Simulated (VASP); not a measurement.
Set up this calculation in VASP 6.6.1, as the native input.

* Task: single point
* Functional: PBE
* Potentials or basis: VASP PAW PBE potentials, release 64 (Si, Sb, Au, N)
* Cutoff: 600 eV
* k mesh: 3 × 3 × 2
* Occupations: gaussian, width 0.15 eV
* Spin: no spin polarisation
* Dipole correction: no
* Further INCAR settings: ALGO = Normal; EDIFF = 1e-06; NBANDS = 32

The structure of SiSbAu2N3 lies in POSCAR:

```
SiSbAu2N3
1.0
    3.9166206252      0.0000000000      0.0000000000
   -1.9583103126      3.3918929584      0.0000000000
    0.0000000000      0.0000000000     10.3841649150
Si Sb Au N
1 1 2 3
Direct
    0.0000000000      0.0000000000      0.0000000000
    0.0000000000      0.0000000000      0.5000000000
    0.0000000000      0.0000000000      0.7506241357
    0.0000000000      0.0000000000      0.2493758643
    0.5676152495      0.0000000000      0.0000000000
    0.0000000000      0.5676152495      0.0000000000
    0.4323847505      0.4323847505      0.0000000000
```

The cell was generated, and may not be a known phase.

One way to write it, as run:

INCAR

```
PREC = Accurate
ENCUT = 600
EDIFF = 1E-6
ISMEAR = 0
SIGMA = 0.15
LREAL = F
LASPH = T
NELM = 120
ALGO = Normal
ISIF = 2
LWAVE = F
LCHARG = F
GGA = PE
NBANDS = 32
GGA_COMPAT = F
```

KPOINTS

```
regular mesh
0
Gamma
  3 3 2
```

Potentials or basis: VASP PAW PBE potentials, release 64 (Si, Sb, Au, N).

Launch:

```bash
$ cat potpaw_PBE.64/Si/POTCAR potpaw_PBE.64/Sb/POTCAR potpaw_PBE.64/Au/POTCAR potpaw_PBE.64/N/POTCAR > POTCAR
$ mpirun -np 1 vasp_std > vasp.out
```

It gave:

- Pressure: 0.0 GPa
- Largest force: 0.045 eV/Å
- Band gap on the k mesh: zero (bands 23 and 24 overlap by 0.20 eV)

Caveat: the k points lie up to 0.62 Å⁻¹ apart; spin-orbit coupling is left out, which moves the levels of the heavy elements.

It took 42 s on 1 thread of Intel Xeon 8481C (shared host), peak memory 0.29 GiB.
